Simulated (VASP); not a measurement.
**Zn: single point with LDA**

Zn:

```
CELL_PARAMETERS angstrom
2.56695 0.00000 0.00000
-1.28347 2.22304 0.00000
0.00000 0.00000 9.53699
ATOMIC_POSITIONS crystal
Zn 0.00000 0.00000 0.00000
Zn 0.00000 0.00000 0.50000
Zn 0.33333 0.66667 0.25000
Zn 0.66667 0.33333 0.75000
```

```json
{
 "Program": "VASP 6.6.1",
 "Task": "single point",
 "Functional": "LDA",
 "Potentials or basis": "VASP PAW LDA potentials, release 64 (Zn)",
 "Cutoff": "520 eV",
 "k mesh": "16 × 16 × 4",
 "Occupations": "fermi-dirac, width 0.1 eV",
 "Spin": "no spin polarisation",
 "Dipole correction": "no",
 "Further INCAR settings": "ALGO = Normal; EDIFF = 1e-07; NBANDS = 32"
}
```

The pressure is 0.7 GPa and the band gap on the k mesh is zero (bands 24 and 25 overlap by 4.39 eV).

Stress tensor (GPa, compression positive):
```
 1.04  0.00  0.00
 0.00  1.04  0.00
 0.00  0.00 -0.03
```

Levels at points of the mesh, in eV from the Fermi level:
| k point | band 21 | band 22 | band 23 | band 24 | band 25 | band 26 | band 27 | band 28 |
| --- | --- | --- | --- | --- | --- | --- | --- | --- |
| (0.00, 0.00, 0.00) | -7.48 | -7.35 | -7.35 | -4.20 | -3.02 | 4.91 | 4.91 | 14.54 |
| (0.50, 0.00, 0.00) | -3.16 | -2.61 | -2.20 | -1.82 | 0.11 | 0.20 | 3.31 | 4.17 |
| (0.00, 0.00, 0.50) | -7.39 | -7.39 | -6.61 | -6.61 | 0.31 | 0.31 | 10.16 | 10.16 |
| (0.50, 0.00, 0.50) | -2.92 | -2.92 | -2.08 | -2.08 | 0.79 | 0.79 | 2.13 | 2.13 |

Run time: 2 min on 1 thread of Intel(R) Xeon(R) Platinum 8259CL CPU @ 2.50GHz (Skylake/Cascade Lake), on a shared host, peak memory 0.22 GiB.
